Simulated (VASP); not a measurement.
Set up this calculation in VASP 6.6.1, as the native input.

```yaml
Task: single point
Functional: HSE06
Potentials_or_basis: VASP PAW PBE potentials, release 64 (Os, F, Cl)
Cutoff: 520 eV
k_mesh: 9 × 9 × 1
Occupations: fermi-dirac, width 0.02 eV
Spin: no spin polarisation
Dipole_correction: yes
Grid_for_exact_exchange_PRECFOCK: Normal
Further_INCAR_settings: ALGO = Normal; EDIFF = 1e-06; NBANDS = 18
Share_of_exact_exchange: 0.25
Screening_parameter: 0.2079 1/Å
```

The system is OsClF, a slab with vacuum.

```
Os F Cl
1.0
     2.81767    0.00000    0.00000
    -1.40884    2.44018    0.00000
     0.00000    0.00000   31.09328
Os F Cl
1 1 1
Direct
  0.33333 0.66667 0.29310
  0.66667 0.33333 0.34560
  0.66667 0.33333 0.22966
```

One way to write it, as run:

POSCAR

```
OsClF
1.0
    2.8176734360      0.0000000000      0.0000000000
   -1.4088367180      2.4401767751      0.0000000000
    0.0000000000      0.0000000000     31.0932803903
Os F Cl
1 1 1
Direct
    0.3333333333      0.6666666667      0.2930956126
    0.6666666667      0.3333333333      0.3456011013
    0.6666666667      0.3333333333      0.2296581095
```

INCAR.step1

```
ALGO     = Normal         # electronic algorithm
DIPOL    = 0.5 0.5 0.289
EDIFF    = 1E-5           # SCF threshold, eV
ENCUT    = 520            # plane-wave cutoff, eV
GGA      = PE             # functional
GGA_COMPAT= False        
IDIPOL   = 3            
ISIF     = 2              # what is computed and relaxed
ISMEAR   = -1             # smearing method
KPAR     = 4            
LASPH    = True           # aspherical terms in the spheres
LDIPOL   = True         
LREAL    = False          # projectors in reciprocal space
LWAVE    = True           # write WAVECAR
NBANDS   = 18             # bands
NELM     = 120            # most SCF steps
NELMDL   = -8           
PREC     = Accurate       # precision mode
SIGMA    = 0.02           # smearing width, eV
```

INCAR.step2

```
ALGO     = Normal         # electronic algorithm
DIPOL    = 0.5 0.5 0.289
EDIFF    = 1E-6           # SCF threshold, eV
ENCUT    = 520            # plane-wave cutoff, eV
GGA      = PE             # functional
GGA_COMPAT= False        
HFSCREEN = 0.2079         # screening, 1/A
IDIPOL   = 3            
ISIF     = 2              # what is computed and relaxed
ISMEAR   = -1             # smearing method
ISTART   = 1            
KPAR     = 4            
LASPH    = True           # aspherical terms in the spheres
LCHARG   = True           # write CHGCAR
LDIPOL   = True         
LHFCALC  = True           # exact exchange
LREAL    = False          # projectors in reciprocal space
LVACPOTAV= True         
LVHAR    = True         
LWAVE    = False          # write WAVECAR
NBANDS   = 18             # bands
NELM     = 120            # most SCF steps
PREC     = Accurate       # precision mode
PRECFOCK = Normal       
SIGMA    = 0.02           # smearing width, eV
```

KPOINTS

```
k-points
0
Gamma
  9 9 1
```

Potentials or basis: VASP PAW PBE potentials, release 64 (Os, F, Cl).

Command:

```bash
$ cat potpaw_PBE.64/Os/POTCAR potpaw_PBE.64/F/POTCAR potpaw_PBE.64/Cl/POTCAR > POTCAR
$ cp INCAR.step1 INCAR
$ mpirun -np 4 vasp_std > vasp.out
$ cp INCAR.step2 INCAR
$ mpirun -np 4 vasp_std > vasp.out
```

It gave:

```json
{
 "Largest force": "0.190 eV/Å",
 "Band gap on the k mesh": "zero (bands 11 and 12 overlap by 0.67 eV)"
}
```

Caveat: the PAW data sets were made with another functional, which shifts forces and pressure a little; spin-orbit coupling is left out, which moves the levels of the heavy elements.

It took 24 min on 4 MPI ranks on Intel(R) Xeon(R) Platinum 8259CL CPU @ 2.50GHz (Skylake/Cascade Lake), on a shared host, peak memory 0.54 GiB a rank.
